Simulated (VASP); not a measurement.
## WS2: single point with PBE

The system is WS2, a slab with vacuum.

```
CELL_PARAMETERS angstrom
3.15965 0.00000 0.00000
-1.57982 2.73633 0.00000
0.00000 0.00000 26.30432
ATOMIC_POSITIONS crystal
S 0.33333 0.66667 0.44008
S 0.33333 0.66667 0.55992
W 0.66667 0.33333 0.50000
```

* Program: VASP 6.6.1
* Task: single point
* Functional: PBE
* Potentials or basis: VASP PAW PBE potentials, release 64 (S, W_sv)
* Cutoff: 400 eV
* k mesh: 12 × 12 × 1
* Occupations: gaussian, width 0.02 eV
* Spin: no spin polarisation

```
Largest force          : 0.103 eV/Å
Band gap on the k mesh : 1.92 eV
```

Forces in eV/Å, atoms in the order of the input:
```
S    0.000  0.000 -0.103
S    0.000  0.000  0.103
W    0.000  0.000  0.000
```

Levels at points of the mesh, in eV from the valence-band top:
| k point | band 11 | band 12 | band 13 | band 14 | band 15 | band 16 |
| --- | --- | --- | --- | --- | --- | --- |
| (0.00, 0.00, 0.00) | -1.57 | -1.57 | -0.14 | 2.94 | 2.94 | 3.07 |
| (0.50, 0.00, 0.00) | -2.22 | -1.22 | -0.96 | 2.95 | 3.37 | 4.06 |

Run time: 97 s on 1 thread of Intel Xeon 8481C, with other jobs on the host, peak memory 0.32 GiB.

Caveat: spin-orbit coupling is left out, which moves the levels of the heavy elements.
